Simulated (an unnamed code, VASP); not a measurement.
## Cs: VASP beside the unnamed code

The input INCAR:

```
PREC = Accurate
ENCUT = 600
EDIFF = 1E-6
ISMEAR = 0
SIGMA = 0.1
LREAL = F
LASPH = T
NELM = 80
ALGO = Fast
ISIF = 3
LWAVE = F
LCHARG = F
GGA = PE
IBRION = 2
NSW = 90
EDIFFG = -0.04
```

The input KPOINTS:

```
regular mesh
0
Gamma
  2 2 2
```

Contents of POSCAR:

```
Cs
1.0
    9.3249643477      0.0000000000      0.0000000000
    3.5464049445      8.7999714870      0.0000000000
    3.0753617570      3.1819564084      8.5705682531
Cs
6
Direct
    0.9727213736      0.2193217296      0.1318144748
    0.6969782440      0.3292912783      0.6855530634
    0.3762617047      0.9006996253      0.8056459828
    0.3587881008      0.3493357652      0.2666570838
    0.0811001094      0.7012649856      0.6069168059
    0.7233815482      0.7915209633      0.1782651238
```

Input for the unnamed code:

```yaml
crystal:
  lattice:
    - [9.3249643477, 0.0, 0.0]
    - [3.5464049445, 8.799971487, 0.0]
    - [3.075361757, 3.1819564084, 8.5705682531]
  atoms:
    - { symbol: Cs, position: [0.9727213736, 0.2193217296, 0.1318144748] }
    - { symbol: Cs, position: [0.696978244, 0.3292912783, 0.6855530634] }
    - { symbol: Cs, position: [0.3762617047, 0.9006996253, 0.8056459828] }
    - { symbol: Cs, position: [0.3587881008, 0.3493357652, 0.2666570838] }
    - { symbol: Cs, position: [0.0811001094, 0.7012649856, 0.6069168059] }
    - { symbol: Cs, position: [0.7233815482, 0.7915209633, 0.1782651238] }
basis:
  ecutwfc: 420
kpoints:
  mp_grid: { grid: [2, 2, 2] }
hamiltonian:
  xc: pbe
scf:
  occupations: { method: gaussian, width: 0.1 }
  lower_state_search: "off"
output:
  forces: true
  stress: true
  eigenvalues: true
relax:
  adjacent_minimum: "off"
  f_tol: 0.04
  max_steps: 70
  cell: { stress_tol: 0.4 }
```

Alike in both runs: task relaxation of cell and atoms; functional PBE; k mesh 2 × 2 × 2; occupations gaussian, width 0.1 eV; no spin polarisation.

|  | VASP | unnamed code |
| --- | --- | --- |
| version | VASP 6.6.1 | unnamed code |
| potentials or method | VASP PAW PBE potentials, release 64 (Cs_sv) | scalar-relativistic, plane waves, PAW |
| plane-wave cutoff (eV) | 600 | 420 |
| valence electrons in the cell | 54 | 54 |

|  | VASP | unnamed code | unnamed code less VASP |
| --- | --- | --- | --- |
| gap on the k mesh at the Fermi level, each at its own relaxed structure (eV) | none | none | - |
| relaxed volume (Å³/atom) | 118.16 | 117.22 | -0.948 |
| relaxed length of the cell vector where the two differ most in proportion (Å) | 9.293 | 9.325 | +0.0317 |

A gap of «none» marks a metal or a gap that the smearing closes.

The k mesh is coarse, so the values compare programs but aren't converged. Neither program's run includes spin-orbit coupling.
